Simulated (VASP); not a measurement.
# AgBr in VASP: settings compared

AgBr is run at these levels: PBE+U, PBE; tasks: single point.

Everything below comes from runs of VASP 6.6.1. Logs are shortened: lines on timing, memory, paths and dates and some standing lists are left out, and cuts for length are marked.

## (1) The cell of the first run

The typed cell holds 2 atoms: a = 4.219 Å, b = 4.217 Å, c = 4.210 Å, α = 59.99°, β = 60.00°, γ = 60.07°.

## (2) Single point, PBE+U (atoms moved at random)

INCAR

```
SYSTEM = AgBr
  PREC = Accurate
  ENCUT = 500
  EDIFF = 1E-6
  ISMEAR = 0
  SIGMA = 0.01
  LREAL = .FALSE.
  LASPH = .TRUE.
  NELM = 200
  ALGO = Normal
  ISIF = 2
  LWAVE = .FALSE.
  LCHARG = .FALSE.
  LMAXMIX = 4
  LDAU = .TRUE.
  LDAUTYPE = 2
  LDAUL = 2 -1
  LDAUU = 4.5 0
  LDAUJ = 0 0
  LDAUPRINT = 1
  GGA = PE
  NBANDS = 16
  GGA_COMPAT = .FALSE.
```

KPOINTS

```
Automatic mesh
0
G
  8 8 8
  0 0 0
```

POSCAR

```
AgBr
1.0
   -0.0036837015      2.9838977586      2.9833637694
    2.9818004354     -0.0021142506      2.9817943185
    2.9764624405      2.9769903127      0.0032237444
Ag Br
1 1
Direct
   -0.0160649990      0.0099962568     -0.0015406157
    0.4848149990      0.5086957432      0.5005676157
```

Potentials or basis: VASP PAW PBE potentials, release 64 (Ag, Br).

Started as:

```bash
$ cat potpaw_PBE.64/Ag/POTCAR potpaw_PBE.64/Br/POTCAR > POTCAR
$ mpirun -np 1 vasp_std > vasp.out
```

OUTCAR:

```text
SYSTEM = AgBr
   PREC = Accurate
   ENCUT = 500
   EDIFF = 1E-6
   ISMEAR = 0
   LREAL = .FALSE.
   LASPH = .TRUE.
   NELM = 200
   ISIF = 2
   GGA = PE

 ion  position               nearest neighbor table
   1  0.984  0.010  0.998-   2 2.97   2 2.98   2 2.98   2 2.98   2 2.98   2 2.99
   2  0.485  0.509  0.501-   1 2.97   1 2.98   1 2.98   1 2.98   1 2.98   1 2.99

  LATTYP: Found a triclinic cell.
 ALAT       =     4.2127158886
 B/A-ratio  =     1.0023191306
 C/A-ratio  =     0.9992907605
 COS(alpha) =     0.0001773498
 COS(beta)  =     0.4986512522
 COS(gamma) =     0.5007216849

  Lattice vectors:

 A1 = (  -0.0053379949,   2.9791045633,  -2.9785705741)
 A2 = (  -2.9854841369,   2.9860120092,   0.0015694509)
 A3 = (   2.9764624405,   2.9769903127,   0.0032237444)

Analysis of symmetry for initial positions (statically):
=====================================================================
 Subroutine PRICEL returns:
 Original cell was already a primitive cell.

 Routine SETGRP: Setting up the symmetry group for a
 triclinic supercell.

 Subroutine GETGRP returns: Found  1 space group operations
 (whereof  1 operations were pure point group operations)
 out of a pool of  2 trial point group operations.

The static configuration has the point symmetry C_1 .

Analysis of symmetry for dynamics (positions and initial velocities):
=====================================================================
 Subroutine PRICEL returns:
 Original cell was already a primitive cell.

 Routine SETGRP: Setting up the symmetry group for a
 triclinic supercell.

 Subroutine GETGRP returns: Found  1 space group operations
 (whereof  1 operations were pure point group operations)
 out of a pool of  2 trial point group operations.

The dynamic configuration has the point symmetry C_1 .

 Subroutine INISYM returns: Found  1 space group operations
 (whereof  1 operations are pure point group operations),
 and found     1 'primitive' translations

----------------------------------------------------------------------------------------

                                     Primitive cell

  volume of cell :      52.9882

  direct lattice vectors                    reciprocal lattice vectors
    -0.003683701  2.983897759  2.983363769    -0.167523790  0.167312547  0.167642767
     2.981800435 -0.002114251  2.981794318     0.167430299 -0.167582340  0.167819070
     2.976462441  2.976990313  0.003223744     0.168031401  0.168089951 -0.167912561

  length of vectors
     4.219492716  4.216898821  4.209728064     0.290106543  0.290310155  0.291004143

  position of ions in fractional coordinates (direct lattice)
     0.983935001  0.009996257  0.998459384
     0.484814999  0.508695743  0.500567616

  ion indices of the primitive-cell ions
   primitive index   ion index
                 1           1
                 2           2

----------------------------------------------------------------------------------------

 KPOINTS: Automatic mesh

Automatic generation of k-mesh.
 Grid dimensions read from file:
 generate k-points for:    8    8    8

 Generating k-lattice:

  Cartesian coordinates                     Fractional coordinates (reciprocal lattice)
    -0.020940474  0.020914068  0.020955346     0.125000000  0.000000000  0.000000000
     0.020928787 -0.020947793  0.020977384    -0.000000000  0.125000000 -0.000000000
     0.021003925  0.021011244 -0.020989070     0.000000000  0.000000000  0.125000000

  Length of vectors
     0.036263318  0.036288769  0.036375518

  Shift w.r.t. Gamma in fractional coordinates (k-lattice)
     0.000000000  0.000000000  0.000000000

 Subroutine IBZKPT returns following result:
 ===========================================

 Found    260 irreducible k-points:

 Following reciprocal coordinates:
            Coordinates               Weight
  0.000000  0.000000  0.000000      1.000000
  0.125000  0.000000 -0.000000      2.000000
  0.250000  0.000000 -0.000000      2.000000
  0.375000  0.000000 -0.000000      2.000000
  0.500000  0.000000 -0.000000      1.000000
  0.000000  0.125000  0.000000      2.000000
[... 16 lines left out ...]
  0.125000  0.375000  0.000000      2.000000
  0.250000  0.375000  0.000000      2.000000
 [... further k-points ...]
   k-points           NKPTS =    260   k-points in BZ     NKDIM =    260   number of bands    NBANDS=     16
   number of dos      NEDOS =    301   number of ions     NIONS =      2
   total plane-waves  NPLWV =  32768
   dimension x,y,z NGX =    32 NGY =   32 NGZ =   32
   dimension x,y,z NGXF=    64 NGYF=   64 NGZF=   64
   ions per type =               1   1
   NGX,Y,Z   is equivalent  to a cutoff of  12.61, 12.62, 12.64 a.u.
   NGXF,Y,Z  is equivalent  to a cutoff of  25.22, 25.23, 25.27 a.u.
 SYSTEM =  AgBr
   PREC   = accura    normal or accurate (medium, high low for compatibility)
   ISTART =      0    job   : 0-new  1-cont  2-samecut
   ICHARG =      2    charge: 1-file 2-atom 10-const
   ISPIN  =      1    spin polarized calculation?
   LNONCOLLINEAR =      F non collinear calculations
   LSORBIT =      F    spin-orbit coupling
   LASPH  =      T    aspherical Exc in radial PAW
   ENCUT  =  500.0 eV  36.75 Ry    6.06 a.u.   7.69  7.69  7.68*2*pi/ulx,y,z
   NELM   =    200;   NELMIN=  2; NELMDL= -5     # of ELM steps
   EDIFF  = 0.1E-05   stopping-criterion for ELM
   LREAL  =      F    real-space projection
   EDIFFG = 0.1E-04   stopping-criterion for IOM
   NSW    =      0    number of steps for IOM
   IBRION =     -1    ionic relax: 0-MD 1-quasi-New 2-CG
   NFREE  =      0    steps in history (QN), initial steepest desc. (CG)
   ISIF   =      2    stress and relaxation
   ISYM   =      2    0-nonsym 1-usesym 2-fastsym
   POTIM  = 0.5000    time-step for ionic-motion
   TEBEG  =    0.0;   TEEND  =   0.0 temperature during run
   PSTRESS=    0.0 pullay stress
   NELECT =      18.0000    total number of electrons
   NUPDOWN=      -1.0000    fix difference up-down
   EMIN   =  10.00;   EMAX   =-10.00  energy-range for DOS
   EFERMI =   0.00;   METHOD = LEGACY
   ISMEAR =     0;   SIGMA  =   0.01  broadening in eV -4-tet -1-fermi 0-gaus
   EFERMI_NEDOS =   21; number of points for ismear=-14 and -15
   IALGO  =     38    algorithm
   IMIX   =      4    mixing-type and parameters
     AMIX     =   0.40;   BMIX     =  1.00
     AMIX_MAG =   1.60;   BMIX_MAG =  1.00
  volume/ion in A,a.u.               =      26.49       178.79
  Fermi-wavevector in a.u.,A,eV,Ry     =   1.142280  2.158597 17.752940  1.304804
  Thomas-Fermi vector in A             =   2.278979
   LORBIT       =      0    0 simple, 1 ext, 2 COOP (PROOUT), +10 PAW based schemes
 LDA+U is selected, type is set to LDAUTYPE =  2
   angular momentum for each species LDAUL =     2   -1
   U (eV)           for each species LDAUU =   4.5  0.0
   J (eV)           for each species LDAUJ =   0.0  0.0
   GGA     = PE    functional components
   LHFCALC =     F    Hartree Fock is set to
   AEXX    =    0.0000 exact exchange contribution
   IVDW    =     0    specifies the selected vdW correction
   LEPSILON=     F    determine dielectric tensor
   LRPA    =     F    only Hartree local field effects (RPA)
 non-spin polarized calculation
 Gauss-broadening in eV      SIGMA  =   0.01
  energy-cutoff  :      500.00
  volume of cell :       52.99
 maximum number of plane-waves:      1363
   NGX = 15   NGY = 15   NGZ = 15

atom =   1  type =  1  l = 2

 onsite density matrix

spin component  1

  0.9524 -0.0000  0.0000 -0.0000 -0.0000
 -0.0000  0.9524  0.0000  0.0000 -0.0000
  0.0000  0.0000  0.9635  0.0000 -0.0000
 -0.0000  0.0000  0.0000  0.9524  0.0000
 -0.0000 -0.0000 -0.0000  0.0000  0.9635

spin component  2

  0.9524 -0.0000  0.0000 -0.0000 -0.0000
 -0.0000  0.9524  0.0000  0.0000 -0.0000
  0.0000  0.0000  0.9635  0.0000 -0.0000
 -0.0000  0.0000  0.0000  0.9524  0.0000
 -0.0000 -0.0000 -0.0000  0.0000  0.9635

 occupancies and eigenvectors

  o =  0.9524  v =  0.2628 -0.5192 -0.0004  0.8132 -0.0007  0.0000  0.0000  0.0000  0.0000  0.0000      0.0000  0.0000  0.0000  0.0000  0.0000  0.0000  0.0000  0.0000  0.0000  0.0000
  o =  0.9524  v =  0.0000  0.0000  0.0000  0.0000  0.0000  0.2628 -0.5192 -0.0004  0.8132 -0.0007      0.0000  0.0000  0.0000  0.0000  0.0000  0.0000  0.0000  0.0000  0.0000  0.0000
  o =  0.9524  v =  0.8867  0.4622 -0.0019  0.0085  0.0004  0.0000  0.0000  0.0000  0.0000  0.0000      0.0000  0.0000  0.0000  0.0000  0.0000  0.0000  0.0000  0.0000  0.0000  0.0000
  o =  0.9524  v =  0.0000  0.0000  0.0000  0.0000  0.0000  0.8867  0.4622 -0.0019  0.0085  0.0004      0.0000  0.0000  0.0000  0.0000  0.0000  0.0000  0.0000  0.0000  0.0000  0.0000
  o =  0.9524  v =  0.0000  0.0000  0.0000  0.0000  0.0000  0.3803 -0.7189 -0.0003 -0.5819 -0.0005      0.0000  0.0000  0.0000  0.0000  0.0000  0.0000  0.0000  0.0000  0.0000  0.0000
  o =  0.9524  v =  0.3803 -0.7189 -0.0003 -0.5819 -0.0005  0.0000  0.0000  0.0000  0.0000  0.0000      0.0000  0.0000  0.0000  0.0000  0.0000  0.0000  0.0000  0.0000  0.0000  0.0000
  o =  0.9635  v = -0.0009  0.0005 -0.4847 -0.0003 -0.8747  0.0000  0.0000  0.0000  0.0000  0.0000      0.0000  0.0000  0.0000  0.0000  0.0000  0.0000  0.0000  0.0000  0.0000  0.0000
  o =  0.9635  v =  0.0000  0.0000  0.0000  0.0000  0.0000 -0.0009  0.0005 -0.4847 -0.0003 -0.8747      0.0000  0.0000  0.0000  0.0000  0.0000  0.0000  0.0000  0.0000  0.0000  0.0000
  o =  0.9635  v =  0.0000  0.0000  0.0000  0.0000  0.0000  0.0017  0.0009  0.8747  0.0000 -0.4847      0.0000  0.0000  0.0000  0.0000  0.0000  0.0000  0.0000  0.0000  0.0000  0.0000
  o =  0.9635  v =  0.0017  0.0009  0.8747  0.0000 -0.4847  0.0000  0.0000  0.0000  0.0000  0.0000      0.0000  0.0000  0.0000  0.0000  0.0000  0.0000  0.0000  0.0000  0.0000  0.0000

 number of electron      17.9999999 magnetization

 Free energy of the ion-electron system (eV)
  ---------------------------------------------------
  ext. energy  EPLUGINS =         0.00000000
  ---------------------------------------------------
  free energy    TOTEN  =        -3.86353310 eV

  energy without entropy =       -3.86353310  energy(sigma->0) =       -3.86353310

 E-fermi :   1.7549     XC(G=0):  -9.2262

 val. band max:        1.7102025890   @ k =   0.5000   0.0000  -0.0000
 cond. band min:       3.1321857715   @ k =   0.0000   0.0000   0.0000
 fundamental gap:      1.4219831826
 Fermi energy:         1.7549033569

 k-point     1 :       0.0000    0.0000    0.0000
  band No.  band energies     occupation
      1     -12.1145      2.00000
      2      -1.6657      2.00000
      3      -1.6656      2.00000
      4      -1.6083      2.00000
      5      -1.6072      2.00000
      6      -1.6059      2.00000
[... 8 lines left out ...]
     15      13.7572      0.00000
     16      13.7671      0.00000

 k-point     2 :       0.1250    0.0000   -0.0000
  band No.  band energies     occupation
      1     -12.0717      2.00000
      2      -1.7820      2.00000
      3      -1.7806      2.00000
      4      -1.6566      2.00000
      5      -1.5851      2.00000
      6      -1.5842      2.00000
[... 8 lines left out ...]
     15      12.9636      0.00000
     16      13.4644      0.00000

 k-point     3 :       0.2500    0.0000   -0.0000
  band No.  band energies     occupation
      1     -11.9651      2.00000
      2      -2.0261      2.00000
      3      -2.0228      2.00000
      4      -1.8835      2.00000
      5      -1.5223      2.00000
      6      -1.5212      2.00000
[... 8 lines left out ...]
     15      13.4159      0.00000
     16      13.4405      0.00000

 k-point     4 :       0.3750    0.0000   -0.0000
  band No.  band energies     occupation
      1     -11.8534      2.00000
      2      -2.2644      2.00000
      3      -2.2296      2.00000
      4      -2.2243      2.00000
      5      -1.4575      2.00000
      6      -1.4562      2.00000
[... 8 lines left out ...]
     15      14.5069      0.00000
     16      14.5375      0.00000
[... 324 lines left out ...]
 k-point    22 :       0.0000    0.3750    0.0000
  band No.  band energies     occupation
      1     -11.8527      2.00000
      2      -2.2643      2.00000
      3      -2.2311      2.00000
      4      -2.2251      2.00000
      5      -1.4575      2.00000
      6      -1.4558      2.00000
[... 8 lines left out ...]
     15      14.5032      0.00000
     16      14.5419      0.00000

 k-point    23 :       0.1250    0.3750    0.0000
  band No.  band energies     occupation
      1     -11.8714      2.00000
      2      -2.2980      2.00000
      3      -2.0475      2.00000
      4      -1.9880      2.00000
      5      -1.5087      2.00000
      6      -1.4478      2.00000
[... 8 lines left out ...]
     15      14.7077      0.00000
     16      15.1500      0.00000

 k-point    24 :       0.2500    0.3750    0.0000
  band No.  band energies     occupation
      1     -11.8629      2.00000
      2      -2.2362      2.00000
      3      -1.7803      2.00000
      4      -1.7549      2.00000
      5      -1.5258      2.00000
      6      -1.4447      2.00000
[... 8 lines left out ...]
     15      15.8306      0.00000
     16      16.5195      0.00000

 [... further k-points ...]
[... 5 lines left out ...]
  --------------------------------------------------------------------------------------
  -------------------------------------------------------------------------------------
  Total       -0.6420904     -0.6421136     -0.6421627      0.0093113     -0.0048855     -0.0016503
  in kB      -19.4145709    -19.4152740    -19.4167567      0.2815419     -0.1477203     -0.0499004
  external PRESSURE =     -19.4155338 kB  Pullay stress =       0.0000000 kB

 VOLUME and BASIS-vectors are now :
 -----------------------------------------------------------------------------
  energy-cutoff  :      500.00
  volume of cell :       52.99
      direct lattice vectors                 reciprocal lattice vectors
    -0.003683701  2.983897759  2.983363769    -0.167523790  0.167312547  0.167642767
     2.981800435 -0.002114251  2.981794318     0.167430299 -0.167582340  0.167819070
     2.976462441  2.976990313  0.003223744     0.168031401  0.168089951 -0.167912561

 POSITION                                       TOTAL-FORCE (eV/Angst)
 -----------------------------------------------------------------------------------
      2.99806      5.90834      2.96846         0.000766      0.003127     -0.000451
      3.00496      2.93575      2.96482        -0.000766     -0.003127      0.000451
 -----------------------------------------------------------------------------------
    total drift:                               -0.000003      0.000003      0.000041

  FREE ENERGIE OF THE ION-ELECTRON SYSTEM (eV)
  ---------------------------------------------------
  free  energy   TOTEN  =        -3.8635331020 eV

  energy  without entropy=       -3.8635331020  energy(sigma->0) =       -3.86353310
```

Run time: 1.9 min. Hardware: 1 thread of Intel Xeon Platinum 8375C at 2.90GHz (Ice Lake), shared host; peak memory 0.34 GiB.

Results:

- Free energy: -3.8635 eV
- Pressure: -1.9 GPa
- Largest force: 0.003 eV/Å
- Band gap on the k mesh: 1.42 eV, indirect (least direct gap 2.38 eV)

Forces on the atoms (eV/Å):
```
Ag   0.001  0.003  0.000
Br  -0.001 -0.003  0.000
```

Levels at points of the mesh, in eV from the valence-band top:
| k point | band 5 | band 6 | band 7 | band 8 | band 9 | band 10 | band 11 | band 12 | band 13 | band 14 |
| --- | --- | --- | --- | --- | --- | --- | --- | --- | --- | --- |
| (0.00, 0.00, 0.00) | -3.32 | -3.32 | -0.98 | -0.97 | -0.96 | 1.42 | 10.29 | 10.30 | 10.33 | 11.96 |
| (0.50, 0.00, 0.00) | -3.14 | -3.14 | -2.45 | 0.00 | 0.00 | 4.69 | 6.66 | 7.64 | 7.66 | 12.42 |
| (0.00, 0.50, 0.00) | -3.14 | -3.14 | -2.44 | 0.00 | 0.00 | 4.69 | 6.66 | 7.63 | 7.65 | 12.42 |
| (0.50, 0.50, 0.00) | -3.07 | -3.05 | -2.89 | -1.71 | -1.69 | 2.56 | 7.59 | 9.26 | 11.20 | 11.21 |
| (0.00, 0.00, 0.50) | -3.14 | -3.14 | -2.44 | 0.00 | 0.00 | 4.68 | 6.66 | 7.62 | 7.63 | 12.41 |
| (0.50, 0.00, 0.50) | -3.07 | -3.05 | -2.89 | -1.71 | -1.70 | 2.56 | 7.60 | 9.26 | 11.20 | 11.21 |
| (0.00, 0.50, 0.50) | -3.07 | -3.05 | -2.89 | -1.71 | -1.70 | 2.56 | 7.59 | 9.26 | 11.20 | 11.21 |
| (0.50, 0.50, 0.50) | -3.14 | -3.14 | -2.44 | 0.00 | 0.00 | 4.69 | 6.66 | 7.62 | 7.65 | 12.41 |

Eigenvalues of the final occupation matrices:
```csv
site,spin,trace,eigenvalues
site 1 d,1,4.78,0.95 0.95 0.95 0.96 0.96
site 1 d,2,4.78,0.95 0.95 0.95 0.96 0.96
```

Caveat: the cell differs from its parent crystal (atoms moved at random). A k mesh can miss the band edges.

## (3) Single point, PBE (volume scaled by 0.98)

INCAR

```
SYSTEM = AgBr
PREC = Accurate
ENCUT = 500
EDIFF = 1E-6
ISMEAR = -1
SIGMA = 0.05
LREAL = .False.
LASPH = .True.
NELM = 120
ALGO = Normal
ISIF = 2
LWAVE = .False.
LCHARG = .True.
GGA = PE
LELF = .True.
LVHAR = .True.
NBANDS = 16
GGA_COMPAT = .False.
```

KPOINTS

```
regular mesh
0
Gamma
  8 8 8
  0 0 0
```

POSCAR

```
AgBr
1.0
    0.0000000000      2.8508866679      2.8508866679
    2.8508866679      0.0000000000      2.8508866679
    2.8508866679      2.8508866679      0.0000000000
Ag Br
1 1
Direct
    0.0000000000      0.0000000000      0.0000000000
    0.5000000000      0.5000000000      0.5000000000
```

Potentials or basis: VASP PAW PBE potentials, release 64 (Ag, Br).

Started as:

```bash
$ cat potpaw_PBE.64/Ag/POTCAR potpaw_PBE.64/Br/POTCAR > POTCAR
$ mpirun -np 1 vasp_std > vasp.out
```

Wall time 11 s (1 thread of AMD EPYC 9R45 (Zen 5), shared host); peak memory 0.14 GiB.

The run converged. Its results:

* Free energy: -4.9665 eV
* Pressure: 3.4 GPa
* Band gap on the k mesh: 0.67 eV, indirect (least direct gap 2.68 eV)

Levels at points of the mesh, in eV from the valence-band top:
```
           k point  band 5  band 6  band 7  band 8  band 9  band 10  band 11  band 12  band 13  band 14
(0.00, 0.00, 0.00)   -2.89   -2.89   -2.01   -2.01   -2.01     0.67     9.91     9.91     9.91    11.10
(0.50, 0.00, 0.00)   -2.56   -2.56   -2.21    0.00    0.00     3.67     6.72     6.72     6.72    12.30
(0.50, 0.50, 0.00)   -2.94   -2.72   -2.45   -2.45   -2.34     1.56     7.02     9.15    11.14    11.14
```

 A k mesh can miss the band edges.

## (4) Single point, PBE (volume scaled by 1.04)

INCAR

```
SYSTEM = AgBr
ALGO = Normal
EDIFF = 1E-6
ENCUT = 500
GGA = PE
GGA_COMPAT = .FALSE.
ISIF = 2
ISMEAR = -1
LASPH = .TRUE.
LCHARG = .FALSE.
LREAL = .FALSE.
LWAVE = .FALSE.
NBANDS = 16
NELM = 120
PREC = Accurate
SIGMA = 0.05
```

KPOINTS

```
k-points
0
G
  8 8 8
  0 0 0
```

POSCAR

```
AgBr
1.0
    0.0000000000      2.9079194629      2.9079194629
    2.9079194629      0.0000000000      2.9079194629
    2.9079194629      2.9079194629      0.0000000000
Ag Br
1 1
Direct
    0.0000000000      0.0000000000      0.0000000000
    0.5000000000      0.5000000000      0.5000000000
```

Started as:

```bash
$ cat potpaw_PBE.64/Ag/POTCAR potpaw_PBE.64/Br/POTCAR > POTCAR
$ mpirun -np 1 vasp_std > vasp.out
```

It took 11 s on 1 thread of AMD EPYC 9R45 (Zen 5), shared host; peak memory 0.15 GiB.

Results (log left out):

```yaml
Free_energy: -4.9993 eV
Pressure: 0.5 GPa
Band_gap_on_the_k_mesh: 0.68 eV, indirect (least direct gap 2.48 eV)
```

Levels at points of the mesh, in eV from the valence-band top:
| k point | band 7 | band 8 | band 9 | band 10 | band 11 | band 12 |
| --- | --- | --- | --- | --- | --- | --- |
| (0.00, 0.00, 0.00) | -1.79 | -1.79 | -1.79 | 0.68 | 9.92 | 9.92 |
| (0.50, 0.00, 0.00) | -2.04 | 0.00 | 0.00 | 3.84 | 6.36 | 6.84 |
| (0.50, 0.50, 0.00) | -2.26 | -2.26 | -2.19 | 1.68 | 7.13 | 8.91 |

 A k mesh can miss the band edges.

## (5) Overview

```csv
level,U,cell,smearing,gap on the mesh (eV),pressure (GPa)
PBE+U,Ag d U = 4.5 eV,"a = 4.219, b = 4.217, c = 4.210 Å, angles 60.0, 60.0, 60.1°, 2 atoms",gaussian 0.01 eV,1.42,-1.9
PBE,-,"a = 4.032 Å, angles 60.0°, 2 atoms",fermi-dirac 0.05 eV,0.67,3.4
PBE,-,"a = 4.112 Å, angles 60.0°, 2 atoms",fermi-dirac 0.05 eV,0.68,0.5
```

Alike in all rows: task single point; potentials or basis VASP PAW PBE potentials, release 64 (Ag, Br); no spin polarisation; k mesh 8 × 8 × 8; cutoff (eV) 500.

Absolute energies hang on the potentials; compare differences alone.
